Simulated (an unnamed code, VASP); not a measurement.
## LiAl6Cu4: VASP beside the unnamed code

Contents of INCAR:

```
SYSTEM = LiAl6Cu4
ALGO = Normal
EDIFF = 1E-6
ENCUT = 650
GGA = PS
GGA_COMPAT = .False.
ISIF = 2
ISMEAR = 0
LASPH = .True.
LCHARG = .False.
LREAL = .False.
LWAVE = .False.
NBANDS = 44
NELM = 120
PREC = Accurate
SIGMA = 0.15
```

KPOINTS

```
k-points
0
Gamma
  8 6 4
  0 0 0
```

The input POSCAR:

```
LiAl6Cu4
1.0
   -4.0986257031      0.0000000000      0.0000000000
    0.0000000000      0.0000000000     -4.9819853884
    0.0000000000     -7.0990279589      0.0000000000
Al Cu Li
6 4 1
Direct
    0.0000000000      1.0000000000      0.0000000000
    0.5000000000      1.0000000000      0.5000000000
    0.5000000000      0.6484631524      0.1666666667
    0.0000000000      0.6484631524      0.6666666667
    0.0000000000      0.3515368476      0.3333333333
    0.5000000000      0.3515368476      0.8333333333
    0.5000000000      0.1576574106      0.1666666667
    0.0000000000      0.1576574106      0.6666666667
    0.0000000000      0.8423425894      0.3333333333
    0.5000000000      0.8423425894      0.8333333333
    0.4166666667      0.4999279917      0.4166666667
```

Input for the unnamed code:

```yaml
crystal:
  lattice:
    - [-4.0986257031, 0.0, 0.0]
    - [0.0, 0.0, -4.9819853884]
    - [0.0, -7.0990279589, 0.0]
  atoms:
    - { symbol: Al, position: [0.0, 1.0, 0.0] }
    - { symbol: Al, position: [0.5, 1.0, 0.5] }
    - { symbol: Al, position: [0.5, 0.6484631524, 0.1666666667] }
    - { symbol: Al, position: [0.0, 0.6484631524, 0.6666666667] }
    - { symbol: Al, position: [0.0, 0.3515368476, 0.3333333333] }
    - { symbol: Al, position: [0.5, 0.3515368476, 0.8333333333] }
    - { symbol: Cu, position: [0.5, 0.1576574106, 0.1666666667] }
    - { symbol: Cu, position: [0.0, 0.1576574106, 0.6666666667] }
    - { symbol: Cu, position: [0.0, 0.8423425894, 0.3333333333] }
    - { symbol: Cu, position: [0.5, 0.8423425894, 0.8333333333] }
    - { symbol: Li, position: [0.4166666667, 0.4999279917, 0.4166666667] }
basis:
  ecutwfc: 420
kpoints:
  mp_grid: { grid: [8, 6, 4] }
hamiltonian:
  xc: pbesol
  pseudopotentials: { kind: paw, paw: { folder: soft_1 } }
scf:
  occupations: { method: gaussian, width: 0.15 }
output:
  forces: true
  stress: true
  eigenvalues: true
  write_density: true
  write_potential: true
  elf: true
  volumetric_format: npy
```

Alike in both runs: task single point; functional PBEsol; k mesh 8 × 6 × 4; occupations gaussian, width 0.15 eV; no spin polarisation.

|  | VASP | unnamed code |
| --- | --- | --- |
| version | VASP 6.6.1 | unnamed code |
| potentials or method | VASP PAW PBE potentials, release 64 (Al, Cu, Li_sv) | scalar-relativistic, plane waves, PAW |
| plane-wave cutoff (eV) | 650 | 420 |
| valence electrons in the cell | 65 | 97 |

|  | VASP | unnamed code | unnamed code less VASP |
| --- | --- | --- | --- |
| gap on the k mesh at the Fermi level (eV) | none | none | - |
| pressure (GPa) | 8.3 | 8.0 | -0.32 |
| traceless stress, the component that is largest in VASP (GPa) | 2.42 | 2.45 | +0.030 |
| rms of the force components (eV/Å) | 1.268 | 1.270 | +0.0024 |

VASP's potentials were made for PBE, not for PBEsol, and the unnamed code warns of the same on its side. Atom by atom the forces differ by 0.004 eV/Å (rms over components). A gap of «none» marks a metal or a gap that the smearing closes. VASP's potentials hold 65 valence electrons a cell and the unnamed code's 97, so a difference there can come from the potentials and not from the codes.

How long it took:

|  | VASP | unnamed code |
| --- | --- | --- |
| wall time | not given | 47 s |
| run on | 1 core | 4 threads |
| processor | Intel Xeon 8259CL | Arm Neoverse V1 |
| launch command | `mpirun -np 1 vasp_std > vasp.out` | `dft run input.yaml --threads 4 --pin off --max-ram 8192MiB --backend cpu --events-out ev --progress --plain --runs-dir out` |

Each run was timed once on a host shared with other jobs, which can slow it. A run may also have computed things that aren't shown. The unnamed code was a development build. These times show the scale of the cost.
